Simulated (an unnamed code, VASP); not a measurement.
**Cu3N in VASP and in the unnamed code**

INCAR

```
SYSTEM = Cu3N
PREC = Accurate ; ENCUT = 600
EDIFF = 1E-6 ; ISMEAR = -1
SIGMA = 0.05 ; LREAL = .FALSE.
LASPH = .TRUE. ; NELM = 120
ALGO = Normal ; ISIF = 2
LWAVE = .FALSE. ; LCHARG = .TRUE.
GGA = PS ; LELF = .TRUE.
LVHAR = .TRUE. ; NBANDS = 27
GGA_COMPAT = .FALSE.
```

The input KPOINTS:

```
Automatic mesh
0
G
  7 7 7
  0 0 0
```

Contents of POSCAR:

```
Cu3N
1.0
    3.7292843159      0.0000000000      0.0000000000
    0.0000000000      3.7292843159      0.0000000000
    0.0000000000      0.0000000000      3.7292843159
Cu N
3 1
Direct
    0.0000000000      0.0000000000      0.5000000000
    0.0000000000      0.5000000000      0.0000000000
    0.5000000000      0.0000000000      0.0000000000
    0.0000000000      0.0000000000      0.0000000000
```

input.yaml

```yaml
crystal:
  lattice:
    - [3.7292843159, 0.0, 0.0]
    - [0.0, 3.7292843159, 0.0]
    - [0.0, 0.0, 3.7292843159]
  atoms:
    - { symbol: Cu, position: [0.0, 0.0, 0.5] }
    - { symbol: Cu, position: [0.0, 0.5, 0.0] }
    - { symbol: Cu, position: [0.5, 0.0, 0.0] }
    - { symbol: "N", position: [0.0, 0.0, 0.0] }
kpoints:
  mp_grid: { grid: [7, 7, 7] }
scf:
  occupations: { method: fermi_dirac, width: 0.05 }
hamiltonian:
  xc: pbesol
  pseudopotentials: { kind: all_electron, lapw: { basis_error: 0.001 } }
output:
  forces: true
  stress: true
  eigenvalues: true
```

Change from the starting cell: volume scaled by 0.94.

Alike in both runs: task single point; functional PBEsol; k mesh 7 × 7 × 7; occupations fermi-dirac, width 0.05 eV; no spin polarisation.

```csv
,VASP,unnamed code
version,VASP 6.6.1,unnamed code
potentials or method,"VASP PAW PBE potentials, release 64 (Cu, N), cutoff 600 eV","all-electron LAPW, scalar-relativistic"
```

The unnamed code gave:

```
gap on the k mesh at the Fermi level (eV) : 0.84
least direct gap on the mesh (eV)         : 1.21
pressure (GPa)                            : 4.0
```

Task: What did VASP give for the same quantities?

Result: gap on the k mesh at the Fermi level (eV): 0.86; least direct gap on the mesh (eV): 1.24; pressure (GPa): 4.8.

VASP's potentials were made for PBE, not for PBEsol. The unnamed code ran all-electron here, and VASP with PAW potentials.

Time and hardware:

- unnamed code: 11 s of wall time on 2 threads of an AMD EPYC 7R13 (Zen 3), started by `dft run input.yaml --threads 2 --pin off --max-ram 8192MiB --backend cpu --events-out ev --progress --plain --runs-dir out`.

Each time is that of a single run on a host shared with other jobs, which can slow it. A run may also have computed things that aren't shown. The unnamed code was a development build.
